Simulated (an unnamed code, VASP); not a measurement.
# Be4Se in VASP and in the unnamed code

File INCAR:

```
ALGO = Normal
EDIFF = 1E-7
EDIFFG = -0.04
ENCUT = 600
GGA = PE
IBRION = 2
ISIF = 3
ISMEAR = 0
LASPH = True
LCHARG = False
LREAL = False
LWAVE = False
NELM = 80
NSW = 90
PREC = Accurate
SIGMA = 0.1
```

File KPOINTS:

```
k-points
0
Gamma
  4 4 6
```

The input POSCAR:

```
Be4Se
1.0
    3.0174651600     -3.1685478500      0.0000000000
    3.0174651600      3.1685478500      0.0000000000
    0.0000000000      0.0000000000      2.7095916100
Be Se
4 1
Direct
    0.8105999900      0.1894000100      0.5000000000
    0.1894000100      0.8105999900      0.5000000000
    0.2852000000      0.2852000000      0.0000000000
    0.7148000000      0.7148000000      0.0000000000
    0.0000000000      0.0000000000      0.0000000000
```

Input for the unnamed code:

```yaml
crystal:
  lattice:
    - [3.01746516, -3.16854785, 0.0]
    - [3.01746516, 3.16854785, 0.0]
    - [0.0, 0.0, 2.70959161]
  atoms:
    - { symbol: Be, position: [0.81059999, 0.18940001, 0.5] }
    - { symbol: Be, position: [0.18940001, 0.81059999, 0.5] }
    - { symbol: Be, position: [0.2852, 0.2852, 0.0] }
    - { symbol: Be, position: [0.7148, 0.7148, 0.0] }
    - { symbol: Se, position: [0.0, 0.0, 0.0] }
basis:
  ecutwfc: 420
kpoints:
  mp_grid: { grid: [4, 4, 6] }
hamiltonian:
  xc: pbe
scf:
  occupations: { method: gaussian, width: 0.1 }
  lower_state_search: "off"
output:
  forces: true
  stress: true
  eigenvalues: true
relax:
  adjacent_minimum: "off"
  f_tol: 0.04
  max_steps: 70
  cell: { stress_tol: 0.4 }
```

Change from the starting cell: species swapped into the OsCl4 type (Cmmm, No. 65).

Alike in both runs: task relaxation of cell and atoms; functional PBE; k mesh 4 × 4 × 6; occupations gaussian, width 0.1 eV; no spin polarisation.

```csv
,VASP,unnamed code
version,VASP 6.6.1,unnamed code
potentials or method,"VASP PAW PBE potentials, release 64 (Be, Se), cutoff 600 eV","scalar-relativistic, plane waves, PAW"
valence electrons in the cell,14,24
```

|  | VASP | unnamed code | unnamed code less VASP |
| --- | --- | --- | --- |
| gap on the k mesh at the Fermi level, each at its own relaxed structure (eV) | none | none | - |
| relaxed volume (Å³/atom) | 12.63 | 12.59 | -0.046 |
| relaxed cell length with the largest relative difference (Å) | 3.437 | 3.431 | -0.0059 |

A gap of «none» marks a metal or a gap that the smearing closes. VASP's potentials hold 14 valence electrons a cell and the unnamed code's 24, so a difference there can come from the potentials and not from the codes.

The k mesh is coarse, so the values compare programs but aren't converged. Noted on VASP's run: the volume moved by over 15 %.

Cost of the runs:

|  | VASP | unnamed code |
| --- | --- | --- |
| wall time | not given | 30 s |
| run on | 1 core | 1 thread |
| processor | Intel Xeon Platinum 8488C (Sapphire Rapids) | Arm Neoverse V2 |
| launch command | `mpirun -np 1 vasp_std > vasp.out` | `dft run input.yaml --threads 1 --pin off --max-ram 2560MiB --backend cpu --events-out ev --progress --plain --runs-dir out` |

Each run was timed once on a host shared with other jobs, which can slow it. The unnamed code's time covers its whole relaxation, of 17 steps. The unnamed code was a development build.
